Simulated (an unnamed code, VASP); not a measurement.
One calculation of ZnS, two programs

```
CELL_PARAMETERS angstrom
3.78158 -0.00945 -0.00945
-1.89898 3.27967 -0.00346
-0.01552 -0.01552 6.20896
ATOMIC_POSITIONS crystal
Zn 0.33333 0.66667 0.00544
Zn 0.66667 0.33333 0.50544
S 0.33333 0.66667 0.37956
S 0.66667 0.33333 0.87956
```

Change from the starting cell: equal xy, yz and zx engineering shears of -0.5 %, PAW files.

Alike in both runs: task relaxation of the atoms; functional PBEsol; k mesh 8 × 8 × 4; no spin polarisation.

```csv
,VASP,unnamed code
version,VASP 6.6.1,unnamed code
potentials or method,"VASP PAW PBE potentials, release 64 (Zn, S)","PAW with the unnamed code's default frozen-core files, scalar-relativistic"
plane-wave cutoff (eV),450,420
occupations,"gaussian, width 0.01 eV",fixed
valence electrons in the cell,36,36
```

```tsv
	VASP	unnamed code	unnamed code less VASP
gap on the k mesh at the Fermi level, each at its own relaxed structure (eV)	2.15	2.14	-0.006
```

VASP's potentials were made for PBE, not for PBEsol.

Run times:

- unnamed code: 25 s of wall time on 2 threads of an Intel Xeon Platinum 8488C (Sapphire Rapids), started by `dft run input.yaml --threads 2 --pin off --max-ram 6144MiB --backend cpu --events-out ev --progress --plain --runs-dir out`.

Each time is that of a single run on a host shared with other jobs, which can slow it. The unnamed code's time covers its whole relaxation, of 3 steps. The unnamed code was a development build.
